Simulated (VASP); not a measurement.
Here is a VASP 6.6.1 calculation.

INCAR

```
SYSTEM = AlN
PREC = Accurate ; ENCUT = 520
EDIFF = 1E-6 ; ISMEAR = 0
SIGMA = 0.05 ; LREAL = .False.
LASPH = .True. ; NELM = 120
ALGO = Normal ; ISIF = 2
LWAVE = .False. ; LCHARG = .True.
LDIPOL = .True. ; IDIPOL = 3
DIPOL = 0.5 0.5 0.409 ; GGA = PE
IVDW = 12 ; LELF = .True.
LVHAR = .True. ; LVACPOTAV = .True.
NBANDS = 16 ; GGA_COMPAT = .False.
NELMDL = -8
```

The input KPOINTS:

```
regular mesh
0
Gamma
  9 9 1
  0 0 0
```

The input POSCAR:

```
AlN
1.0
    3.1210850460      0.0000000000      0.0000000000
   -1.5605425230      2.7029389372      0.0000000000
    0.0000000000      0.0000000000     17.5000000000
Al N
2 2
Direct
    0.3333333333      0.6666666667      0.2571428571
    0.5000000000      0.6666666667      0.5600000000
    0.6666666667      0.3333333333      0.2571428571
    0.8333333333      0.3333333333      0.5600000000
```

Potentials or basis: VASP PAW PBE potentials, release 64 (Al, N).

Command:

```console
$ cat potpaw_PBE.64/Al/POTCAR potpaw_PBE.64/N/POTCAR > POTCAR
$ mpirun -np 1 vasp_std > vasp.out
```

(1) Predict the largest force.

(2) What does it give for the dispersion energy per atom?

(3) Estimate the band gap on the k mesh.

Results:

(1) 0.031 eV/Å.

(2) -0.105 eV.

(3) 2.60 eV (least direct gap 3.33 eV).

Caveat: the cell differs from its parent crystal (layers slid over each other).

Timing: the PBE+D3(BJ) single point behind this (4 atoms in its input) took 70 s on one MPI rank of Intel Xeon Platinum 8488C (Sapphire Rapids). The host was shared with other jobs.
